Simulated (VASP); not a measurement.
# AlC (P4mm) in VASP: single point with PBE

Aim: the single point of AlC with PBE.

All numbers are computed with VASP 6.6.1; they aren't measurements. Logs are shortened: lines on timing, memory, paths and dates and some standing lists are left out, and cuts for length are marked.

## 1. The cell of the first run

Symmetry: P4mm, No. 99, tetragonal system. Conventional cell: a = 3.776 Å, b = 3.776 Å, c = 6.484 Å, α = 90.00°, β = 90.00°, γ = 90.00°. Within 2.7 Å of Al (site symmetry 4mm) lie 8 C at 2.01 to 2.67 Å. Within 2.5 Å of Al (site symmetry 4mm) lie 5 C at 1.92 to 2.26 Å. Al (site symmetry 4mm) has 1 C at 1.96 Å and 1 Al at 2.61 Å within 2.7 Å. C (site symmetry 4mm) has 2 Al at 1.92 to 1.96 Å and 4 C at 2.00 Å within 2.5 Å. Within 2.7 Å of C (site symmetry 2mm) lie 6 C at 2.00 to 2.67 Å and 4 Al at 2.01 to 2.26 Å.

The cell was generated, and may not be a known phase.

## 2. Single point, PBE

INCAR reads:

```
PREC     = Accurate       # precision mode
ENCUT    = 600            # plane-wave cutoff, eV
EDIFF    = 1E-6           # SCF threshold, eV
ISMEAR   = 0              # smearing method
SIGMA    = 0.2            # smearing width, eV
LREAL    = False          # projectors in reciprocal space
LASPH    = True           # aspherical terms in the spheres
NELM     = 120            # most SCF steps
ALGO     = Normal         # electronic algorithm
ISIF     = 2              # what is computed and relaxed
LWAVE    = False          # write WAVECAR
LCHARG   = False          # write CHGCAR
GGA      = PE             # functional
NBANDS   = 20             # bands
GGA_COMPAT= False
```

KPOINTS reads:

```
regular mesh
0
Gamma
  4 4 3
```

POSCAR reads:

```
AlC
1.0
    3.7758430454      0.0000000000      0.0000000000
    0.0000000000      3.7758430454      0.0000000000
    0.0000000000      0.0000000000      6.4841435069
Al C
3 3
Direct
    0.0000000000      0.0000000000      0.6960372491
    0.5000000000      0.5000000000      0.3957930964
    0.5000000000      0.5000000000     -0.0062122535
    0.5000000000      0.5000000000      0.6913286949
    0.5000000000      0.0000000000      0.5880079165
    0.0000000000      0.5000000000      0.5880079165
```

Potentials or basis: VASP PAW PBE potentials, release 64 (Al, C).

Launch:

```
> cat potpaw_PBE.64/Al/POTCAR potpaw_PBE.64/C/POTCAR > POTCAR
> mpirun -np 1 vasp_std > vasp.out
```

OUTCAR:

```text
PREC = Accurate
   ENCUT = 600
   EDIFF = 1E-6
   ISMEAR = 0
   LREAL = False
   LASPH = True
   NELM = 120
   ISIF = 2
   GGA = PE

 ion  position               nearest neighbor table
   1  0.000  0.000  0.696-   5 2.01   6 2.01   6 2.01   5 2.01   4 2.67   4 2.67   4 2.67   4 2.67
                             3 3.29   3 3.29   3 3.29   3 3.29   2 3.30   2 3.30   2 3.30   2 3.30
   2  0.500  0.500  0.396-   4 1.92   5 2.26   6 2.26   5 2.26   6 2.26   3 2.61   1 3.30   1 3.30
                             1 3.30   1 3.30
   3  0.500  0.500  0.994-   4 1.96   2 2.61   1 3.29   1 3.29   1 3.29   1 3.29
   4  0.500  0.500  0.691-   2 1.92   3 1.96   5 2.00   6 2.00   5 2.00   6 2.00   1 2.67   1 2.67
                             1 2.67   1 2.67
   5  0.500  0.000  0.588-   4 2.00   4 2.00   1 2.01   1 2.01   2 2.26   2 2.26
   6  0.000  0.500  0.588-   4 2.00   4 2.00   1 2.01   1 2.01   2 2.26   2 2.26

  LATTYP: Found a simple tetragonal cell.
 ALAT       =     3.7758430454
 C/A-ratio  =     1.7172704026

  Lattice vectors:

 A1 = (   3.7758430454,   0.0000000000,   0.0000000000)
 A2 = (   0.0000000000,   3.7758430454,   0.0000000000)
 A3 = (   0.0000000000,   0.0000000000,   6.4841435069)

Analysis of symmetry for initial positions (statically):
=====================================================================
 Subroutine PRICEL returns:
 Original cell was already a primitive cell.

 Routine SETGRP: Setting up the symmetry group for a
 simple tetragonal supercell.

 Subroutine GETGRP returns: Found  8 space group operations
 (whereof  8 operations were pure point group operations)
 out of a pool of 16 trial point group operations.

The static configuration has the point symmetry C_4v.

Analysis of symmetry for dynamics (positions and initial velocities):
=====================================================================
 Subroutine PRICEL returns:
 Original cell was already a primitive cell.

 Routine SETGRP: Setting up the symmetry group for a
 simple tetragonal supercell.

 Subroutine GETGRP returns: Found  8 space group operations
 (whereof  8 operations were pure point group operations)
 out of a pool of 16 trial point group operations.

The dynamic configuration has the point symmetry C_4v.

 Subroutine INISYM returns: Found  8 space group operations
 (whereof  8 operations are pure point group operations),
 and found     1 'primitive' translations

----------------------------------------------------------------------------------------

[... 91 lines left out ...]
   IBRION =     -1    ionic relax: 0-MD 1-quasi-New 2-CG
   NFREE  =      0    steps in history (QN), initial steepest desc. (CG)
   ISIF   =      2    stress and relaxation
   ISYM   =      2    0-nonsym 1-usesym 2-fastsym
   POTIM  = 0.5000    time-step for ionic-motion
   TEBEG  =    0.0;   TEEND  =   0.0 temperature during run
   PSTRESS=    0.0 pullay stress
   NELECT =      21.0000    total number of electrons
   NUPDOWN=      -1.0000    fix difference up-down
   EMIN   =  10.00;   EMAX   =-10.00  energy-range for DOS
   EFERMI =   0.00;   METHOD = LEGACY
   ISMEAR =     0;   SIGMA  =   0.20  broadening in eV -4-tet -1-fermi 0-gaus
   EFERMI_NEDOS =   21; number of points for ismear=-14 and -15
   IALGO  =     38    algorithm
   IMIX   =      4    mixing-type and parameters
     AMIX     =   0.40;   BMIX     =  1.00
     AMIX_MAG =   1.60;   BMIX_MAG =  1.00
  volume/ion in A,a.u.               =      15.41       103.97
  Fermi-wavevector in a.u.,A,eV,Ry     =   0.998898  1.887643 13.575853  0.997797
  Thomas-Fermi vector in A             =   2.131152
   LORBIT       =      0    0 simple, 1 ext, 2 COOP (PROOUT), +10 PAW based schemes
   GGA     = PE    functional components
   LHFCALC =     F    Hartree Fock is set to
   AEXX    =    0.0000 exact exchange contribution
   IVDW    =     0    specifies the selected vdW correction
   LEPSILON=     F    determine dielectric tensor
   LRPA    =     F    only Hartree local field effects (RPA)
 non-spin polarized calculation
 Gauss-broadening in eV      SIGMA  =   0.20
  energy-cutoff  :      600.00
  volume of cell :       92.44
 maximum number of plane-waves:      3126
   NGX = 15   NGY = 15   NGZ = 25

 number of electron      21.0000001 magnetization

 Free energy of the ion-electron system (eV)
  ---------------------------------------------------
  ext. energy  EPLUGINS =         0.00000000
  ---------------------------------------------------
  free energy    TOTEN  =       -29.62162657 eV

  energy without entropy =      -29.59934478  energy(sigma->0) =      -29.61048568

 E-fermi :   4.6849     XC(G=0):  -9.3556

 val. band max:        4.5718498558   @ k =   0.5000   0.5000   0.0000
 cond. band min:       4.8114816788   @ k =   0.5000   0.5000   0.3333
 fundamental gap:      0.2396318230
 Fermi energy:         4.6848610175

 k-point     1 :       0.0000    0.0000    0.0000
  band No.  band energies     occupation
      1     -10.6492      2.00000
      2      -3.6589      2.00000
      3      -3.2335      2.00000
      4      -1.6622      2.00000
      5      -1.6622      2.00000
      6      -1.1600      2.00000
[... 265 lines left out ...]
     19       9.8496      0.00000
     20       9.8729      0.00000

------------------------ aborting loop because EDIFF is reached ----------------------------------------

  FORCE on cell =-STRESS in cart. coord.  units (eV):
  Direction    XX          YY          ZZ          XY          YZ          ZX
  --------------------------------------------------------------------------------------
  -------------------------------------------------------------------------------------
  Total        0.0270467      0.0270467     -0.2706144      0.0000000      0.0000000      0.0000000
  in kB        0.4687526      0.4687526     -4.6900884      0.0000000      0.0000000      0.0000000
  external PRESSURE =      -1.2508611 kB  Pullay stress =       0.0000000 kB

 VOLUME and BASIS-vectors are now :
 -----------------------------------------------------------------------------
  energy-cutoff  :      600.00
  volume of cell :       92.44
      direct lattice vectors                 reciprocal lattice vectors
     3.775843045  0.000000000  0.000000000     0.264841517  0.000000000  0.000000000
     0.000000000  3.775843045  0.000000000     0.000000000  0.264841517  0.000000000
     0.000000000  0.000000000  6.484143507     0.000000000  0.000000000  0.154222373

 POSITION                                       TOTAL-FORCE (eV/Angst)
 -----------------------------------------------------------------------------------
      0.00000      0.00000      4.51321        -0.000000     -0.000000      0.008666
      1.88792      1.88792      2.56638         0.000000      0.000000      0.014153
      1.88792      1.88792      6.44386         0.000000     -0.000000      0.009351
      1.88792      1.88792      4.48267         0.000000      0.000000     -0.066872
      1.88792      0.00000      3.81273         0.000000     -0.000000      0.017352
      0.00000      1.88792      3.81273         0.000000     -0.000000      0.017352
 -----------------------------------------------------------------------------------
    total drift:                                0.000000      0.000000     -0.000054

  FREE ENERGIE OF THE ION-ELECTRON SYSTEM (eV)
  ---------------------------------------------------
  free  energy   TOTEN  =       -29.6216265727 eV

  energy  without entropy=      -29.5993447820  energy(sigma->0) =      -29.61048568
```

stdout:

```text
POSCAR found type information on POSCAR AlC
 POSCAR found :  2 types and       6 ions
 scaLAPACK will be used
 LDA part: xc-table for (Slater+PW92), standard interpolation
 POSCAR, INCAR and KPOINTS ok, starting setup
 FFT: planning ... GRIDC
 FFT: planning ... GRID_SOFT
 FFT: planning ... GRID
 WAVECAR not read
 entering main loop
```

Wall time 51 s (1 thread of Intel Xeon (Emerald Rapids), shared host); peak memory 0.21 GiB.

What came out:

- Free energy: -29.6216 eV
- Pressure: -0.1 GPa
- Largest force: 0.067 eV/Å
- Band gap on the k mesh: zero (an odd number of electrons rules out a gap without spin polarisation)

Forces in eV/Å, atoms in the order of the input:
```
Al   0.000  0.000  0.009
Al   0.000  0.000  0.014
Al   0.000  0.000  0.009
C    0.000  0.000 -0.067
C    0.000  0.000  0.017
C    0.000  0.000  0.017
```

Stress tensor (GPa, compression positive):
```
 0.05  0.00  0.00
 0.00  0.05  0.00
 0.00  0.00 -0.47
```

Levels at points of the mesh, in eV from the Fermi level:
```
           k point  band 9  band 10  band 11  band 12  band 13  band 14
(0.00, 0.00, 0.00)   -0.28    -0.28    -0.27     1.31     2.65     2.65
(0.50, 0.00, 0.00)   -2.44    -1.47    -0.30     2.76     2.97     3.20
(0.50, 0.50, 0.00)   -0.11    -0.11     0.35     1.69     2.07     3.59
```

Caveat: the k points lie up to 0.42 Å⁻¹ apart, too coarse for converged energies and pressures of a metal; an odd number of electrons without spin polarisation forces a metal; a magnetic or distorted state may lie lower.

The gap in the log of VASP goes by the Fermi energy; the results here count the filled bands.